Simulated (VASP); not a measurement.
Write the native input for VASP 6.6.1 that does the following.

| Property | Result |
| --- | --- |
| Task | single point |
| Functional | PBEsol |
| Potentials or basis | VASP PAW PBE potentials, release 64 (Ge_d, Ga_d) |
| Cutoff | 500 eV |
| k mesh | 5 × 5 × 5 |
| Occupations | fermi-dirac, width 0.05 eV |
| Spin | no spin polarisation |
| Dipole correction | no |
| Further INCAR settings | ALGO = Normal; EDIFF = 1e-06; NBANDS = 36 |

The structure of GaGe3 lies in POSCAR:

```
GaGe3
1.0
    4.4496046400      0.0000000000      0.0000000000
    0.0000000000      4.4496046400      0.0000000000
    0.0000000000      0.0000000000      4.2784660000
Ge Ga
3 1
Direct
    0.5000000000      0.5000000000      0.0000000000
    0.5000000000      0.0000000000      0.5000000000
    0.0000000000      0.5000000000      0.5000000000
    0.0000000000      0.0000000000      0.0000000000
```

The input as run:

INCAR

```
ALGO = Normal
EDIFF = 1E-6
ENCUT = 500
GGA = PS
GGA_COMPAT = False
ISIF = 2
ISMEAR = -1
LASPH = True
LCHARG = False
LREAL = False
LWAVE = False
NBANDS = 36
NELM = 120
PREC = Accurate
SIGMA = 0.05
```

KPOINTS

```
k-points
0
Gamma
  5 5 5
```

Potentials or basis: VASP PAW PBE potentials, release 64 (Ge_d, Ga_d).

Run with:

```bash
$ cat potpaw_PBE.64/Ge_d/POTCAR potpaw_PBE.64/Ga_d/POTCAR > POTCAR
$ mpirun -np 1 vasp_std > vasp.out
```

It gave:

```json
{
  "Pressure": "-6.8 GPa",
  "Band gap on the k mesh": "zero (an odd number of electrons rules out a gap without spin polarisation)"
}
```

Caveat: the cell stands under tension; the PAW data sets were made with another functional, which shifts forces and pressure a little; an odd number of electrons without spin polarisation forces a metal; a magnetic or distorted state may lie lower.

It took 29 s on 1 thread of Intel(R) Xeon(R) Processor (Emerald Rapids) (shared host), peak memory 0.2 GiB.
